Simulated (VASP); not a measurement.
Input of a VASP 6.6.1 run:

Contents of INCAR:

```
PREC = Accurate
ENCUT = 600
EDIFF = 1E-6
ISMEAR = 0
SIGMA = 0.1
LREAL = False
LASPH = True
NELM = 150
ALGO = Normal
ISIF = 3
LWAVE = False
LCHARG = False
ISPIN = 2
MAGMOM = 1.39 0 0 0
LORBIT = 11
LMAXMIX = 4
GGA = PS
IBRION = 2
NSW = 70
EDIFFG = -0.008
PSTRESS = 900.0
```

KPOINTS

```
regular mesh
0
Gamma
  14 14 14
```

File POSCAR:

```
Mn3Si
1.0
    0.0000000000      2.5753121610      2.5753121610
    2.5753121610      0.0000000000      2.5753121610
    2.5753121610      2.5753121610      0.0000000000
Mn Si
3 1
Direct
    0.5000000000      0.5000000000      0.5000000000
    0.2500000000      0.2500000000      0.2500000000
    0.7500000000      0.7500000000      0.7500000000
    0.0000000000      0.0000000000      0.0000000000
```

Potentials or basis: VASP PAW PBE potentials, release 64 (Mn_pv, Si).

The run is started by

```bash
$ cat potpaw_PBE.64/Mn_pv/POTCAR potpaw_PBE.64/Si/POTCAR > POTCAR
$ mpirun -np 1 vasp_std > vasp.out
```

Q: What does it give for the space group after relaxing (to 0.1 Å)?

A: Fm-3m (No. 225).

Q: Estimate the net moment.

A: 0.01 μB per cell.

Final structure:
```yaml
crystal:
  lattice:
    - [0.00000, 2.57706, 2.57706]
    - [2.57706, 0.00000, 2.57706]
    - [2.57706, 2.57706, 0.00000]
  atoms:
    - { symbol: Mn, position: [0.50000, 0.50000, 0.50000] }
    - { symbol: Mn, position: [0.25000, 0.25000, 0.25000] }
    - { symbol: Mn, position: [0.75000, 0.75000, 0.75000] }
    - { symbol: Si, position: [0.00000, 0.00000, 0.00000] }
```

Caveat: the moments typed at the start vanished in this run.

Time and hardware: the PBEsol cell relaxation behind this (4 atoms in its input) took 14 min of wall time on one MPI rank of virtual AMD Turin. The host was shared with other jobs.
